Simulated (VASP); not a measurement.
Here is a VASP 6.6.1 calculation.

Contents of INCAR:

```
SYSTEM = Si4C3
PREC = Accurate
ENCUT = 600
EDIFF = 1E-6
ISMEAR = -1
SIGMA = 0.01
LREAL = .FALSE.
LASPH = .TRUE.
NELM = 120
ALGO = Normal
ISIF = 2
LWAVE = .FALSE.
LCHARG = .FALSE.
GGA = PE
NBANDS = 23
GGA_COMPAT = .FALSE.
```

KPOINTS

```
regular mesh
0
G
  2 2 2
  0 0 0
```

The input POSCAR:

```
Si4C3
1.0
    4.3600000000      0.0000000000      0.0000000000
    0.0000000000      4.3600000000      0.0000000000
    0.0000000000      0.0000000000      4.3600000000
Si C
4 3
Direct
    0.9973590000      0.0038560000      0.9874800000
    0.0060650000      0.5021360000      0.4975110000
    0.5061400000      0.0141010000      0.5130130000
    0.5141400000      0.5157040000      0.0037810000
    0.2500100000      0.2475510000      0.2584610000
    0.2453710000      0.7500110000      0.7373220000
    0.7534970000      0.2620720000      0.7499290000
```

Potentials or basis: VASP PAW PBE potentials, release 64 (Si, C).

Run with:

```console
$ cat potpaw_PBE.64/Si/POTCAR potpaw_PBE.64/C/POTCAR > POTCAR
$ mpirun -np 1 vasp_std > vasp.out
```

Task: Estimate the largest force.

Result: 1.547 eV/Å.

Task: Estimate the pressure.

Result: -1.5 GPa.

Task: Predict the band gap on the k mesh.

Result: Zero (bands 14 and 15 overlap by 1.99 eV).

Forces in eV/Å, atoms in the order of the input:
```
Si   0.524 -0.268  1.217
Si  -0.551  0.091 -0.758
Si  -0.478 -0.765 -0.975
Si  -0.751  0.054  0.829
C    0.365  0.176 -1.493
C    0.848  0.610  0.990
C    0.043  0.102  0.189
```

Caveat: the k points lie up to 0.72 Å⁻¹ apart, too coarse for converged energies and pressures of a metal; forces of over 1 eV/Å act on the atoms, so gaps and moduli don't describe the material at rest.

Cost: the PBE single point behind this (7 atoms in its input) took 30 s on one MPI rank of Intel Xeon 8481C. The host was shared with other jobs.
